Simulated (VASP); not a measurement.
Crystal: Fe.

```xyz
1
Lattice="-1.4332 1.4332 1.4332 1.4332 -1.4332 1.4332 1.4332 1.4332 -1.4332" Properties=species:S:1:pos:R:3 pbc="T T T"
Fe    0.0000    0.0000    0.0000
```

| Property | Result |
| --- | --- |
| Program | VASP 6.6.1 |
| Task | relaxation of cell and atoms |
| Functional | LDA |
| Potentials or basis | VASP PAW LDA potentials, release 64 (Fe) |
| Cutoff | 600 eV |
| k mesh | 15 × 15 × 15 |
| Occupations | fermi-dirac, width 0.1 eV |
| Spin | no spin polarisation |

At the start: pressure -37.8 GPa; volume 11.78 Å³/atom.

Task: How do energy, volume and symmetry change on relaxing?

Result: Over 5 steps the energy falls by 273.6 meV/atom and the volume is 9.82 Å³/atom (-16.6 %); space group Im-3m (No. 229, to 0.05 Å).

Step by step:
```
step  energy change (eV)  largest force (eV/Å)  pressure (GPa)  volume (Å³)
   1              0.0000                0.0000          -37.85        11.78
   2              0.4999                0.0000          143.02         7.64
   3             -0.2721                0.0000           -3.85         9.95
   4             -0.2735                0.0000           -1.32         9.87
   5             -0.2736                0.0000            0.12         9.82
```

Final structure:
```yaml
crystal:
  lattice:
    - [-1.34912, 1.34912, 1.34912]
    - [1.34912, -1.34912, 1.34912]
    - [1.34912, 1.34912, -1.34912]
  atoms:
    - { symbol: Fe, position: [0.00000, 0.00000, 0.00000] }
```

Caveat: the volume moved by over 15 % at a fixed basis, so the end points are rough; the volume moved by -17 % from the deposited cell, more than functionals usually miss; the run has no spin polarisation.

Timing: the LDA cell relaxation behind this took 30 s on one MPI rank of Intel Xeon Platinum 8488C (Sapphire Rapids). The command was `mpirun -np 1 vasp_std > vasp.out`. The host was shared with other jobs.
